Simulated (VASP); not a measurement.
Crystal: As.

```
As
1.0
     1.88080    1.08588    3.51406
    -1.88080    1.08588    3.51406
     0.00000   -2.17176    3.51406
As
2
Direct
  0.77400 0.77400 0.77400
  0.22600 0.22600 0.22600
```

```yaml
Program: VASP 6.6.1
Task: relaxation of cell and atoms
Functional: PBE
Dispersion: D3(BJ)
Potentials_or_basis: VASP PAW PBE potentials, release 64 (As)
Cutoff: 600 eV
k_mesh: 8 × 8 × 8
Occupations: fermi-dirac, width 0.02 eV
Spin: no spin polarisation
```

At the start: pressure 0.8 GPa; volume 21.53 Å³/atom.

Question: How do energy, volume and symmetry change on relaxing?

Answer: Over 16 steps the energy falls by 11.0 meV/atom and the volume is 20.94 Å³/atom (-2.7 %); space group R-3m (No. 166, to 0.1 Å) before and after.

Step by step:
| step | energy change (eV) | largest force (eV/Å) | pressure (GPa) | volume (Å³) |
| --- | --- | --- | --- | --- |
| 1 | 0.0000 | 0.4790 | 0.84 | 43.06 |
| 2 | -0.0091 | 0.0301 | -1.62 | 43.76 |
| 3 | -0.0100 | 0.0831 | -1.06 | 43.60 |
| 4 | -0.0157 | 0.0472 | -0.52 | 42.92 |
| 5 | -0.0186 | 0.0014 | 0.59 | 41.76 |
| 6 | -0.0188 | 0.0165 | 0.31 | 42.03 |
| 7 | -0.0199 | 0.0559 | -0.12 | 42.09 |
| 8 | -0.0200 | 0.0934 | -0.30 | 42.12 |
| 9 | -0.0210 | 0.0849 | -0.16 | 42.00 |
| 10 | -0.0212 | 0.0176 | 0.11 | 41.66 |
| 11 | -0.0219 | 0.0445 | -0.07 | 41.85 |
| 12 | -0.0219 | 0.0297 | -0.02 | 41.80 |
| 13 | -0.0219 | 0.0330 | -0.03 | 41.81 |
| 14 | -0.0220 | 0.0157 | 0.05 | 41.81 |
| 15 | -0.0220 | 0.0082 | 0.09 | 41.82 |
| 16 | -0.0220 | 0.0030 | 0.00 | 41.88 |

Final structure:
```xyz
2
Lattice="1.8970 1.0952 3.3596 -1.8970 1.0952 3.3596 0.0000 -2.1905 3.3596" Properties=species:S:1:pos:R:3 pbc="T T T"
As    0.0000    0.0000    7.7582
As    0.0000    0.0000    2.3205
```

Time and hardware: the PBE+D3(BJ) cell relaxation behind this (2 atoms in its input) took 4 min on one MPI rank of Intel Xeon Platinum 8488C (Sapphire Rapids). Command: `mpirun -np 1 vasp_std > vasp.out`. The host was shared, so the time is rough.
